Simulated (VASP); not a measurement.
# Al3Pd (Cmc2_1) in VASP: notebook, part 2 of 2

VASP 6.6.1.

**3. Single point, PBE**

This run uses another cell than the first one, of 16.71 Å³/atom.

INCAR

```
PREC = Accurate ; ENCUT = 520
EDIFF = 1E-7 ; ISMEAR = 0
SIGMA = 0.1 ; LREAL = False
LASPH = True ; NELM = 100
ALGO = Normal ; ISIF = 2
LWAVE = False ; LCHARG = False
GGA = PE ; NBANDS = 29
```

KPOINTS

```
Automatic mesh
0
Gamma
  4 4 2
```

POSCAR

```
Al3Pd
1.0
    2.6375683515     -3.1783620907      0.0000000000
    2.6375683515      3.1783620907      0.0000000000
    0.0000000000      0.0000000000      7.9745001943
Al Pd
6 2
Direct
    0.0568450081      0.4265360820      0.7616516721
    0.9431549919      0.5734639180      0.2616516721
    0.5734639180      0.9431549919      0.7616516721
    0.4265360820      0.0568450081      0.2616516721
    0.5322852873      0.4677147127      0.0015579878
    0.4677147127      0.5322852873      0.5015579878
    0.1056743976      0.8943256024      0.9752982558
    0.8943256024      0.1056743976      0.4752982558
```

Potentials or basis: VASP PAW PBE potentials, release 64 (Al, Pd).

The run is started by

```console
cat potpaw_PBE.64/Al/POTCAR potpaw_PBE.64/Pd/POTCAR > POTCAR
mpirun -np 1 vasp_std > vasp.out
```

OUTCAR:

```text
PREC = Accurate
   ENCUT = 520
   EDIFF = 1E-7
   ISMEAR = 0
   LREAL = False
   LASPH = True
   NELM = 100
   ISIF = 2
   GGA = PE

 ion  position               nearest neighbor table
   1  0.057  0.427  0.762-   3 2.55   7 2.56   8 2.66   6 2.66   5 2.72   3 2.73   7 2.82   5 2.92
                             3 3.18   3 3.18   6 3.29
   2  0.943  0.573  0.262-   4 2.55   8 2.56   7 2.66   5 2.66   6 2.72   4 2.73   8 2.82   6 2.92
                             4 3.18   4 3.18   5 3.29
   3  0.573  0.943  0.762-   1 2.55   7 2.56   8 2.66   6 2.66   5 2.72   1 2.73   7 2.82   5 2.92
                             1 3.18   1 3.18   6 3.29
   4  0.427  0.057  0.262-   2 2.55   8 2.56   7 2.66   5 2.66   6 2.72   2 2.73   8 2.82   6 2.92
                             2 3.18   2 3.18   5 3.29
   5  0.532  0.468  0.002-   2 2.66   4 2.66   7 2.69   7 2.69   7 2.72   3 2.72   1 2.72   3 2.92
                             1 2.92   4 3.29   2 3.29
   6  0.468  0.532  0.502-   1 2.66   3 2.66   8 2.69   8 2.69   8 2.72   2 2.72   4 2.72   2 2.92
                             4 2.92   1 3.29   3 3.29
   7  0.106  0.894  0.975-   1 2.56   3 2.56   2 2.66   4 2.66   5 2.69   5 2.69   5 2.72   3 2.82
                             1 2.82
   8  0.894  0.106  0.475-   2 2.56   4 2.56   3 2.66   1 2.66   6 2.69   6 2.69   6 2.72   2 2.82
                             4 2.82

  LATTYP: Found a base centered orthorhombic cell.
 ALAT       =     5.2751367030
 B/A-ratio  =     1.2050349667
 C/A-ratio  =     1.5117144149

  Lattice vectors:

 A1 = (   2.6375683515,  -3.1783620907,   0.0000000000)
 A2 = (   2.6375683515,   3.1783620907,   0.0000000000)
 A3 = (   0.0000000000,   0.0000000000,   7.9745001943)

Analysis of symmetry for initial positions (statically):
=====================================================================
 Subroutine PRICEL returns:
 Original cell was already a primitive cell.

 Routine SETGRP: Setting up the symmetry group for a
 base centered orthorhombic supercell.

 Subroutine GETGRP returns: Found  4 space group operations
 (whereof  2 operations were pure point group operations)
 out of a pool of  8 trial point group operations.

The static configuration has the point symmetry C_1h.
 The point group associated with its full space group is C_2v.

Analysis of symmetry for dynamics (positions and initial velocities):
=====================================================================
 Subroutine PRICEL returns:
 Original cell was already a primitive cell.

 Routine SETGRP: Setting up the symmetry group for a
 base centered orthorhombic supercell.

 Subroutine GETGRP returns: Found  4 space group operations
 (whereof  2 operations were pure point group operations)
 out of a pool of  8 trial point group operations.

The dynamic configuration has the point symmetry C_1h.
 The point group associated with its full space group is C_2v.

 Subroutine INISYM returns: Found  4 space group operations
 (whereof  2 operations are pure point group operations),
 and found     1 'primitive' translations

----------------------------------------------------------------------------------------

                                     Primitive cell

  volume of cell :     133.7028

  direct lattice vectors                    reciprocal lattice vectors
[... 69 lines left out ...]
  0.500000  0.500000  0.500000      1.000000
   k-points           NKPTS =     14   k-points in BZ     NKDIM =     14   number of bands    NBANDS=     29
   number of dos      NEDOS =    301   number of ions     NIONS =      8
   total plane-waves  NPLWV =  61440
   dimension x,y,z NGX =    32 NGY =   32 NGZ =   60
   dimension x,y,z NGXF=    64 NGYF=   64 NGZF=  120
   ions per type =               6   2
   NGX,Y,Z   is equivalent  to a cutoff of  12.88, 12.88, 12.51 a.u.
   NGXF,Y,Z  is equivalent  to a cutoff of  25.76, 25.76, 25.02 a.u.
 SYSTEM =  unknown system
   PREC   = accura    normal or accurate (medium, high low for compatibility)
   ISTART =      0    job   : 0-new  1-cont  2-samecut
   ICHARG =      2    charge: 1-file 2-atom 10-const
   ISPIN  =      1    spin polarized calculation?
   LNONCOLLINEAR =      F non collinear calculations
   LSORBIT =      F    spin-orbit coupling
   LASPH  =      T    aspherical Exc in radial PAW
   ENCUT  =  520.0 eV  38.22 Ry    6.18 a.u.   7.68  7.68 14.83*2*pi/ulx,y,z
   NELM   =    100;   NELMIN=  2; NELMDL= -5     # of ELM steps
   EDIFF  = 0.1E-06   stopping-criterion for ELM
   LREAL  =      F    real-space projection
   EDIFFG = 0.1E-05   stopping-criterion for IOM
   NSW    =      0    number of steps for IOM
   IBRION =     -1    ionic relax: 0-MD 1-quasi-New 2-CG
   NFREE  =      0    steps in history (QN), initial steepest desc. (CG)
   ISIF   =      2    stress and relaxation
   ISYM   =      2    0-nonsym 1-usesym 2-fastsym
   POTIM  = 0.5000    time-step for ionic-motion
   TEBEG  =    0.0;   TEEND  =   0.0 temperature during run
   PSTRESS=    0.0 pullay stress
   NELECT =      38.0000    total number of electrons
   NUPDOWN=      -1.0000    fix difference up-down
   EMIN   =  10.00;   EMAX   =-10.00  energy-range for DOS
   EFERMI =   0.00;   METHOD = LEGACY
   ISMEAR =     0;   SIGMA  =   0.10  broadening in eV -4-tet -1-fermi 0-gaus
   EFERMI_NEDOS =   21; number of points for ismear=-14 and -15
   IALGO  =     38    algorithm
   IMIX   =      4    mixing-type and parameters
     AMIX     =   0.40;   BMIX     =  1.00
     AMIX_MAG =   1.60;   BMIX_MAG =  1.00
  volume/ion in A,a.u.               =      16.71       112.78
  Fermi-wavevector in a.u.,A,eV,Ry     =   1.076356  2.034017 15.762917  1.158542
  Thomas-Fermi vector in A             =   2.212238
   LORBIT       =      0    0 simple, 1 ext, 2 COOP (PROOUT), +10 PAW based schemes
   GGA     = PE    functional components
   LHFCALC =     F    Hartree Fock is set to
   AEXX    =    0.0000 exact exchange contribution
   IVDW    =     0    specifies the selected vdW correction
   LEPSILON=     F    determine dielectric tensor
   LRPA    =     F    only Hartree local field effects (RPA)
 non-spin polarized calculation
 Gauss-broadening in eV      SIGMA  =   0.10
  energy-cutoff  :      520.00
  volume of cell :      133.70
 maximum number of plane-waves:      3624
 NGX is ok and might be reduce to    32
   NGX = 15   NGY = 15   NGZ = 29

 number of electron      37.9999996 magnetization

 Free energy of the ion-electron system (eV)
  ---------------------------------------------------
  ext. energy  EPLUGINS =         0.00000000
  ---------------------------------------------------
  free energy    TOTEN  =       -35.75987956 eV

  energy without entropy =      -35.75348134  energy(sigma->0) =      -35.75668045

 E-fermi :   8.2623     XC(G=0): -10.6344

 val. band max:        8.1916214598   @ k =   0.5000   0.5000   0.0000
 cond. band min:       8.3423910208   @ k =  -0.2500   0.2500   0.0000
 fundamental gap:      0.1507695611
 Fermi energy:         8.2623156856

 k-point     1 :       0.0000    0.0000    0.0000
  band No.  band energies     occupation
      1      -2.2493      2.00000
      2      -0.3657      2.00000
      3       0.5313      2.00000
      4       3.2021      2.00000
      5       3.4338      2.00000
      6       3.4822      2.00000
[... 437 lines left out ...]
     28      15.0872      0.00000
     29      15.9129      0.00000

------------------------ aborting loop because EDIFF is reached ----------------------------------------

  FORCE on cell =-STRESS in cart. coord.  units (eV):
  Direction    XX          YY          ZZ          XY          YZ          ZX
  --------------------------------------------------------------------------------------
  -------------------------------------------------------------------------------------
  Total        0.1710453      1.6620085     -1.9832319      0.0000000      0.0000000      0.0000000
  in kB        2.0496568     19.9160522    -23.7653114      0.0000000      0.0000000      0.0000000
  external PRESSURE =      -0.5998675 kB  Pullay stress =       0.0000000 kB

 VOLUME and BASIS-vectors are now :
 -----------------------------------------------------------------------------
  energy-cutoff  :      520.00
  volume of cell :      133.70
      direct lattice vectors                 reciprocal lattice vectors
     2.637568352 -3.178362091  0.000000000     0.189568547 -0.157313731  0.000000000
     2.637568352  3.178362091  0.000000000     0.189568547  0.157313731  0.000000000
     0.000000000  0.000000000  7.974500194     0.000000000  0.000000000  0.125399709

 POSITION                                       TOTAL-FORCE (eV/Angst)
 -----------------------------------------------------------------------------------
      1.27495      1.17501      6.07379        -0.057751      0.047028     -0.014104
      4.00019     -1.17501      2.08654         0.057751     -0.047028     -0.014104
      4.00019      1.17501      6.07379         0.057751      0.047028     -0.014104
      1.27495     -1.17501      2.08654        -0.057751     -0.047028     -0.014104
      2.63757     -0.20523      0.01242         0.000000      0.094380     -0.003065
      2.63757      0.20523      3.99967         0.000000     -0.094380     -0.003065
      2.63757      2.50662      7.77752         0.000000      0.046988      0.031274
      2.63757     -2.50662      3.79027         0.000000     -0.046988      0.031274
 -----------------------------------------------------------------------------------
    total drift:                                0.000000      0.000000     -0.000330

  FREE ENERGIE OF THE ION-ELECTRON SYSTEM (eV)
  ---------------------------------------------------
  free  energy   TOTEN  =       -35.7598795560 eV

  energy  without entropy=      -35.7534813442  energy(sigma->0) =      -35.75668045
```

It took 31 s on 1 thread of Intel Xeon 6975P-C (Granite Rapids), shared host; peak memory 0.25 GiB.

What came out:

- Free energy: -35.7599 eV
- Pressure: -0.1 GPa
- Largest force: 0.094 eV/Å
- Band gap on the k mesh: zero (bands 19 and 20 overlap by 2.86 eV)

Forces on the atoms (eV/Å):
```
Al  -0.058  0.047 -0.014
Al   0.058 -0.047 -0.014
Al   0.058  0.047 -0.014
Al  -0.058 -0.047 -0.014
Al   0.000  0.094 -0.003
Al   0.000 -0.094 -0.003
Pd   0.000  0.047  0.031
Pd   0.000 -0.047  0.031
```

Levels at points of the mesh, in eV from the Fermi level:
```csv
k point,band 15,band 16,band 17,band 18,band 19,band 20,band 21,band 22,band 23,band 24
"(0.00, 0.00, 0.00)",-1.71,-1.50,-0.86,-0.60,0.87,1.08,1.28,1.52,1.77,2.04
"(0.50, 0.00, 0.00)",-3.23,-2.70,-0.59,0.14,0.67,1.00,1.27,1.47,1.71,2.39
"(0.50, 0.50, 0.00)",-3.09,-3.08,-2.77,-2.48,-2.24,-1.98,-0.11,-0.07,1.84,2.94
"(0.00, 0.00, 0.50)",-1.48,-1.48,-1.32,-1.32,0.88,0.88,1.77,1.77,3.03,3.03
"(0.50, 0.00, 0.50)",-2.17,-2.17,-1.48,-1.48,-0.12,-0.12,1.18,1.18,3.02,3.02
"(0.50, 0.50, 0.50)",-3.19,-3.19,-2.73,-2.73,-1.62,-1.62,0.58,0.58,1.51,1.51
```

Caveat: the k points lie up to 0.39 Å⁻¹ apart, too coarse for converged energies and pressures of a metal.

The gap in the log of VASP goes by the Fermi energy; the results here count the filled bands.